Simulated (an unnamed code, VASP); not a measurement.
P: VASP beside the unnamed code

```
P
1.0
     1.69449   -5.19768    0.00000
     1.69449    5.19768    0.00000
     0.00000    0.00000    4.16686
P
4
Direct
  0.10638 0.89362 0.92810
  0.60638 0.39362 0.57190
  0.89362 0.10638 0.07190
  0.39362 0.60638 0.42810
```

Change from the starting cell: strain +0.0200 x Voigt [1, 1, 0, 0, 0, 0], atoms carried along.

Alike in both runs: task single point; functional PBE; dispersion D3(BJ); k mesh 16 × 16 × 12; occupations gaussian, width 0.15 eV; no spin polarisation.

|  | VASP | unnamed code |
| --- | --- | --- |
| version | VASP 6.6.1 | unnamed code |
| potentials or method | VASP PAW PBE potentials, release 64 (P) | scalar-relativistic, plane waves, PAW |
| plane-wave cutoff (eV) | 520 | 420 |
| valence electrons in the cell | 20 | 20 |

```tsv
	VASP	unnamed code	unnamed code less VASP
gap on the k mesh at the Fermi level (eV)	none	none	-
pressure (GPa)	-3.7	-3.4	+0.32
traceless stress, the component that is largest in VASP (GPa)	1.56	1.51	-0.052
rms of the force components (eV/Å)	0.209	0.183	-0.0262
```

Atom by atom the forces differ by 0.032 eV/Å (rms over components). A gap of «none» marks a metal or a gap that the smearing closes.

Time and hardware:

- unnamed code: 18 s of wall time on 1 thread of an Intel Xeon 6975P-C (Granite Rapids), started by `dft run input.yaml --threads 1 --pin off --max-ram 2560MiB --backend cpu --events-out ev --progress --plain --runs-dir out`.

Each time is that of a single run on a shared host, so it is rough. A time includes anything else that the run computed. The unnamed code was a development build. These times show the scale of the cost.
